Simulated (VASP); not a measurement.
# GaPH3 in VASP: notebook

Runs on GaPH3. Level: PBE. Tasks: single point.

Program: VASP 6.6.1. These are calculated values, not measurements. Logs are shortened: lines on timing, memory, paths and dates and some standing lists are left out, and cuts for length are marked.

**1. The cell of the first run**

The cell holds a wire or tube with vacuum around it, 10 atoms: a = 13.500 Å, b = 15.200 Å, c = 3.893 Å, α = 90.00°, β = 90.00°, γ = 90.00°.

**2. Single point, PBE**

File INCAR:

```
  PREC = Accurate
  ENCUT = 520
  EDIFF = 1E-6
  ISMEAR = 0
  SIGMA = 0.05
  LREAL = False
  LASPH = True
  NELM = 100
  ALGO = Normal
  ISIF = 2
  LWAVE = False
  LCHARG = False
  GGA = PE
  NBANDS = 32
```

File KPOINTS:

```
regular mesh
0
Gamma
  1 1 9
```

File POSCAR:

```
GaPH3
1.0
   13.5000000000      0.0000000000      0.0000000000
    0.0000000000     15.2000000000      0.0000000000
    0.0000000000      0.0000000000      3.8926748904
Ga P H
2 2 6
Direct
    0.5720865720      0.5481207548      0.0000000000
    0.4279134280      0.3670328067      0.5000000000
    0.5720865720      0.6386647289      0.5000000000
    0.4279134280      0.4575767807      0.0000000000
    0.6670421003      0.4884865494      0.0000000000
    0.4862032280      0.6926013988      0.5000000000
    0.6579699161      0.6926013988      0.5000000000
    0.5228689563      0.3073986012      0.5000000000
    0.3329578997      0.3073986012      0.5000000000
    0.3420300839      0.5115134506      0.0000000000
```

Potentials or basis: VASP PAW PBE potentials, release 64 (Ga_d, P, H).

Launch:

```
$ cat potpaw_PBE.64/Ga_d/POTCAR potpaw_PBE.64/P/POTCAR potpaw_PBE.64/H/POTCAR > POTCAR
$ mpirun -np 1 vasp_std > vasp.out
```

OUTCAR:

```text
PREC = Accurate
   ENCUT = 520
   EDIFF = 1E-6
   ISMEAR = 0
   LREAL = False
   LASPH = True
   NELM = 100
   ISIF = 2
   GGA = PE

 ion  position               nearest neighbor table
   1  0.572  0.548  0.000-   5 1.57   4 2.38   3 2.38   3 2.38
   2  0.428  0.367  0.500-   9 1.57   8 1.57   4 2.38   4 2.38
   3  0.572  0.639  0.500-   6 1.42   7 1.42   1 2.38   1 2.38
   4  0.428  0.458  0.000-  10 1.42   1 2.38   2 2.38   2 2.38
   5  0.667  0.488  0.000-   1 1.57
   6  0.486  0.693  0.500-   3 1.42
   7  0.658  0.693  0.500-   3 1.42
   8  0.523  0.307  0.500-   2 1.57
   9  0.333  0.307  0.500-   2 1.57
  10  0.342  0.512  0.000-   4 1.42

  LATTYP: Found a simple orthorhombic cell.
 ALAT       =     3.8926748904
 B/A-ratio  =     3.4680522726
 C/A-ratio  =     3.9047699661

  Lattice vectors:

 A1 = (   0.0000000000,   0.0000000000,   3.8926748904)
 A2 = (  13.5000000000,   0.0000000000,   0.0000000000)
 A3 = (   0.0000000000,  15.2000000000,   0.0000000000)

Analysis of symmetry for initial positions (statically):
=====================================================================
 Subroutine PRICEL returns:
 Original cell was already a primitive cell.

 Routine SETGRP: Setting up the symmetry group for a
 simple orthorhombic supercell.

 Subroutine GETGRP returns: Found  2 space group operations
 (whereof  2 operations were pure point group operations)
 out of a pool of  8 trial point group operations.

The static configuration has the point symmetry C_1h.

Analysis of symmetry for dynamics (positions and initial velocities):
=====================================================================
 Subroutine PRICEL returns:
 Original cell was already a primitive cell.

 Routine SETGRP: Setting up the symmetry group for a
 simple orthorhombic supercell.

 Subroutine GETGRP returns: Found  2 space group operations
 (whereof  2 operations were pure point group operations)
 out of a pool of  8 trial point group operations.

The dynamic configuration has the point symmetry C_1h.

 Subroutine INISYM returns: Found  2 space group operations
 (whereof  2 operations are pure point group operations),
 and found     1 'primitive' translations

----------------------------------------------------------------------------------------

                                     Primitive cell

  volume of cell :     798.7769

  direct lattice vectors                    reciprocal lattice vectors
    13.500000000  0.000000000  0.000000000     0.074074074  0.000000000  0.000000000
     0.000000000 15.200000000  0.000000000     0.000000000  0.065789474  0.000000000
     0.000000000  0.000000000  3.892674890     0.000000000  0.000000000  0.256892761

  length of vectors
    13.500000000 15.200000000  3.892674890     0.074074074  0.065789474  0.256892761

  position of ions in fractional coordinates (direct lattice)
     0.572086572  0.548120755  0.000000000
     0.427913428  0.367032807  0.500000000
     0.572086572  0.638664729  0.500000000
     0.427913428  0.457576781  0.000000000
     0.667042100  0.488486549  0.000000000
     0.486203228  0.692601399  0.500000000
     0.657969916  0.692601399  0.500000000
     0.522868956  0.307398601  0.500000000
     0.332957900  0.307398601  0.500000000
     0.342030084  0.511513451  0.000000000

  ion indices of the primitive-cell ions
   primitive index   ion index
                 1           1
                 2           2
                 3           3
                 4           4
                 5           5
                 6           6
                 7           7
                 8           8
                 9           9
                10          10

----------------------------------------------------------------------------------------

 KPOINTS: regular mesh

Automatic generation of k-mesh.
 Grid dimensions read from file:
 generate k-points for:    1    1    9

 Generating k-lattice:

  Cartesian coordinates                     Fractional coordinates (reciprocal lattice)
     0.074074074  0.000000000  0.000000000     1.000000000  0.000000000  0.000000000
     0.000000000  0.065789474  0.000000000     0.000000000  1.000000000  0.000000000
     0.000000000  0.000000000  0.028543640     0.000000000  0.000000000  0.111111111

  Length of vectors
     0.074074074  0.065789474  0.028543640

  Shift w.r.t. Gamma in fractional coordinates (k-lattice)
     0.000000000  0.000000000  0.000000000

 Subroutine IBZKPT returns following result:
 ===========================================

 Found      5 irreducible k-points:

 Following reciprocal coordinates:
            Coordinates               Weight
  0.000000  0.000000  0.000000      1.000000
  0.000000  0.000000  0.111111      2.000000
  0.000000  0.000000  0.222222      2.000000
  0.000000  0.000000  0.333333      2.000000
  0.000000  0.000000  0.444444      2.000000
   k-points           NKPTS =      5   k-points in BZ     NKDIM =      5   number of bands    NBANDS=     32
   number of dos      NEDOS =    301   number of ions     NIONS =     10
   total plane-waves  NPLWV = 360000
   dimension x,y,z NGX =   100 NGY =  120 NGZ =   30
   dimension x,y,z NGXF=   200 NGYF=  240 NGZF=   60
   ions per type =               2   2   6
   NGX,Y,Z   is equivalent  to a cutoff of  12.31, 13.12, 12.81 a.u.
   NGXF,Y,Z  is equivalent  to a cutoff of  24.63, 26.25, 25.62 a.u.
 SYSTEM =  unknown system
   PREC   = accura    normal or accurate (medium, high low for compatibility)
   ISTART =      0    job   : 0-new  1-cont  2-samecut
   ICHARG =      2    charge: 1-file 2-atom 10-const
   ISPIN  =      1    spin polarized calculation?
   LNONCOLLINEAR =      F non collinear calculations
   LSORBIT =      F    spin-orbit coupling
   LASPH  =      T    aspherical Exc in radial PAW
   ENCUT  =  520.0 eV  38.22 Ry    6.18 a.u.  25.10 28.26  7.24*2*pi/ulx,y,z
   NELM   =    100;   NELMIN=  2; NELMDL= -5     # of ELM steps
   EDIFF  = 0.1E-05   stopping-criterion for ELM
   LREAL  =      F    real-space projection
   EDIFFG = 0.1E-04   stopping-criterion for IOM
   NSW    =      0    number of steps for IOM
   IBRION =     -1    ionic relax: 0-MD 1-quasi-New 2-CG
   NFREE  =      0    steps in history (QN), initial steepest desc. (CG)
   ISIF   =      2    stress and relaxation
   ISYM   =      2    0-nonsym 1-usesym 2-fastsym
   POTIM  = 0.5000    time-step for ionic-motion
   TEBEG  =    0.0;   TEEND  =   0.0 temperature during run
   PSTRESS=    0.0 pullay stress
   NELECT =      42.0000    total number of electrons
   NUPDOWN=      -1.0000    fix difference up-down
   EMIN   =  10.00;   EMAX   =-10.00  energy-range for DOS
   EFERMI =   0.00;   METHOD = LEGACY
   ISMEAR =     0;   SIGMA  =   0.05  broadening in eV -4-tet -1-fermi 0-gaus
   EFERMI_NEDOS =   21; number of points for ismear=-14 and -15
   IALGO  =     38    algorithm
   IMIX   =      4    mixing-type and parameters
     AMIX     =   0.40;   BMIX     =  1.00
     AMIX_MAG =   1.60;   BMIX_MAG =  1.00
  volume/ion in A,a.u.               =      79.88       539.04
  Fermi-wavevector in a.u.,A,eV,Ry     =   0.613314  1.158995  5.117884  0.376154
  Thomas-Fermi vector in A             =   1.669919
   LORBIT       =      0    0 simple, 1 ext, 2 COOP (PROOUT), +10 PAW based schemes
   GGA     = PE    functional components
   LHFCALC =     F    Hartree Fock is set to
   AEXX    =    0.0000 exact exchange contribution
   IVDW    =     0    specifies the selected vdW correction
   LEPSILON=     F    determine dielectric tensor
   LRPA    =     F    only Hartree local field effects (RPA)
 non-spin polarized calculation
 Gauss-broadening in eV      SIGMA  =   0.05
  energy-cutoff  :      520.00
  volume of cell :      798.78
 maximum number of plane-waves:     21549
   NGX = 51   NGY = 57   NGZ = 15

 number of electron      41.9999981 magnetization

 Free energy of the ion-electron system (eV)
  ---------------------------------------------------
  ext. energy  EPLUGINS =         0.00000000
  ---------------------------------------------------
  free energy    TOTEN  =       -36.89920057 eV

  energy without entropy =      -36.89920057  energy(sigma->0) =      -36.89920057

 E-fermi :  -4.2234     XC(G=0):  -2.1131

 val. band max:       -4.4978471543   @ k =   0.0000   0.0000   0.0000
 cond. band min:      -1.7861048672   @ k =   0.0000   0.0000   0.0000
 fundamental gap:      2.7117422871
 Fermi energy:        -4.2234117044

 k-point     1 :       0.0000    0.0000    0.0000
  band No.  band energies     occupation
      1     -18.5123      2.00000
      2     -18.4494      2.00000
      3     -18.4106      2.00000
      4     -18.3216      2.00000
      5     -18.3197      2.00000
      6     -17.1852      2.00000
[... 24 lines left out ...]
     31       1.3480      0.00000
     32       1.5926      0.00000

 k-point     2 :       0.0000    0.0000    0.1111
  band No.  band energies     occupation
      1     -18.5132      2.00000
      2     -18.4512      2.00000
      3     -18.4098      2.00000
      4     -18.3239      2.00000
      5     -18.3179      2.00000
      6     -17.1835      2.00000
[... 24 lines left out ...]
     31       1.3572      0.00000
     32       1.8130      0.00000

 k-point     3 :       0.0000    0.0000    0.2222
  band No.  band energies     occupation
      1     -18.5209      2.00000
      2     -18.4489      2.00000
      3     -18.4080      2.00000
      4     -18.3288      2.00000
      5     -18.3148      2.00000
      6     -17.1840      2.00000
[... 24 lines left out ...]
     31       1.5262      0.00000
     32       2.0739      0.00000

 k-point     4 :       0.0000    0.0000    0.3333
  band No.  band energies     occupation
      1     -18.5350      2.00000
      2     -18.4396      2.00000
      3     -18.4058      2.00000
      4     -18.3341      2.00000
      5     -18.3121      2.00000
      6     -17.1922      2.00000
[... 24 lines left out ...]
     31       1.8323      0.00000
     32       2.2460      0.00000

 k-point     5 :       0.0000    0.0000    0.4444
  band No.  band energies     occupation
      1     -18.5453      2.00000
      2     -18.4321      2.00000
      3     -18.4041      2.00000
      4     -18.3375      2.00000
      5     -18.3105      2.00000
      6     -17.1999      2.00000
[... 24 lines left out ...]
     31       2.3913      0.00000
     32       2.5195      0.00000

------------------------ aborting loop because EDIFF is reached ----------------------------------------

  FORCE on cell =-STRESS in cart. coord.  units (eV):
  Direction    XX          YY          ZZ          XY          YZ          ZX
  --------------------------------------------------------------------------------------
  -------------------------------------------------------------------------------------
  Total       -1.1003536     -0.2071304      1.0939860     -0.1342160      0.0000000      0.0000000
  in kB       -2.2070765     -0.4154597      2.1943044     -0.2692089      0.0000000      0.0000000
  external PRESSURE =      -0.1427439 kB  Pullay stress =       0.0000000 kB

 VOLUME and BASIS-vectors are now :
 -----------------------------------------------------------------------------
  energy-cutoff  :      520.00
  volume of cell :      798.78
      direct lattice vectors                 reciprocal lattice vectors
    13.500000000  0.000000000  0.000000000     0.074074074  0.000000000  0.000000000
     0.000000000 15.200000000  0.000000000     0.000000000  0.065789474  0.000000000
     0.000000000  0.000000000  3.892674890     0.000000000  0.000000000  0.256892761

 POSITION                                       TOTAL-FORCE (eV/Angst)
 -----------------------------------------------------------------------------------
      7.72317      8.33144      0.00000        -0.246844     -0.648974      0.000000
      5.77683      5.57890      1.94634        -0.116777     -0.726908      0.000000
      7.72317      9.70770      1.94634        -0.046627     -0.524925      0.000000
      5.77683      6.95517      0.00000         0.408466      0.300939      0.000000
      9.00507      7.42500      0.00000        -0.062917      0.242156      0.000000
      6.56374     10.52754      1.94634         0.361460      0.322514      0.000000
      8.88259     10.52754      1.94634        -0.321533      0.366713      0.000000
      7.05873      4.67246      1.94634         0.183306      0.322226      0.000000
      4.49493      4.67246      1.94634        -0.193976      0.261345      0.000000
      4.61741      7.77500      0.00000         0.035443      0.084914      0.000000
 -----------------------------------------------------------------------------------
    total drift:                                0.000380      0.000250      0.000001

  FREE ENERGIE OF THE ION-ELECTRON SYSTEM (eV)
  ---------------------------------------------------
  free  energy   TOTEN  =       -36.8992005660 eV

  energy  without entropy=      -36.8992005660  energy(sigma->0) =      -36.89920057
```

Wall time 5.2 min (1 thread of AMD EPYC 7R13 (Zen 3), shared host); peak memory 0.7 GiB.

Results:

- Free energy: -36.8992 eV
- Largest force: 0.736 eV/Å
- Band gap on the k mesh: 2.71 eV

Forces on the atoms (eV/Å):
```
Ga  -0.247 -0.649  0.000
Ga  -0.117 -0.727  0.000
P   -0.047 -0.525  0.000
P    0.408  0.301  0.000
H   -0.063  0.242  0.000
H    0.361  0.323  0.000
H   -0.322  0.367  0.000
H    0.183  0.322  0.000
H   -0.194  0.261  0.000
H    0.035  0.085  0.000
```

Levels at points of the mesh, in eV from the valence-band top:
```
           k point  band 18  band 19  band 20  band 21  band 22  band 23  band 24  band 25
(0.00, 0.00, 0.00)    -1.39    -0.96    -0.46     0.00     2.71     3.47     3.87     4.33
```

**3. Single point, PBE**

This run uses another cell than the first one.

File INCAR:

```
ALGO = Normal
EDIFF = 1E-6
ENCUT = 520
GGA = PE
ISIF = 2
ISMEAR = 0
LASPH = True
LCHARG = False
LREAL = False
LWAVE = False
NBANDS = 32
NELM = 80
PREC = Accurate
SIGMA = 0.05
```

File KPOINTS:

```
k-points
0
Gamma
  1 1 9
```

File POSCAR:

```
GaPH3
1.0
   13.5000000000      0.0000000000      0.0000000000
    0.0000000000     15.2000000000      0.0000000000
    0.0000000000      0.0000000000      3.9651942064
Ga P H
2 2 6
Direct
    0.5808914130      0.5417791333      0.0000000000
    0.4234868789      0.3607908444      0.5000000000
    0.5684848853      0.6318420459      0.5000000000
    0.4412744276      0.4516311801      0.0000000000
    0.6865751449      0.5007109926      0.0000000000
    0.4791365855      0.6810700354      0.5000000000
    0.6371940437      0.7027884988      0.5000000000
    0.5158475655      0.2987429250      0.5000000000
    0.3136869818      0.3280938754      0.5000000000
    0.3624942582      0.5139455402      0.0000000000
```

Potentials or basis: VASP PAW PBE potentials, release 64 (Ga_d, P, H).

Launch:

```
$ cat potpaw_PBE.64/Ga_d/POTCAR potpaw_PBE.64/P/POTCAR potpaw_PBE.64/H/POTCAR > POTCAR
$ mpirun -np 1 vasp_std > vasp.out
```

It took 5.2 min on 1 thread of AMD EPYC 7R13 (Zen 3), shared host; peak memory 0.7 GiB.

Results (log left out):

| Property | Result |
| --- | --- |
| Free energy | -37.1025 eV |
| Largest force | 0.068 eV/Å |
| Band gap on the k mesh | 2.82 eV |

Forces on the atoms (eV/Å):
```
Ga   0.024 -0.014  0.000
Ga   0.002 -0.043  0.000
P   -0.012  0.067  0.000
P   -0.024  0.028  0.000
H   -0.025  0.010  0.000
H    0.037 -0.026  0.000
H   -0.029 -0.038  0.000
H   -0.028  0.024  0.000
H    0.028  0.013  0.000
H    0.029 -0.021  0.000
```

Levels at points of the mesh, in eV from the valence-band top:
| k point | band 19 | band 20 | band 21 | band 22 | band 23 | band 24 |
| --- | --- | --- | --- | --- | --- | --- |
| (0.00, 0.00, 0.00) | -1.19 | -0.71 | 0.00 | 2.82 | 3.53 | 4.12 |
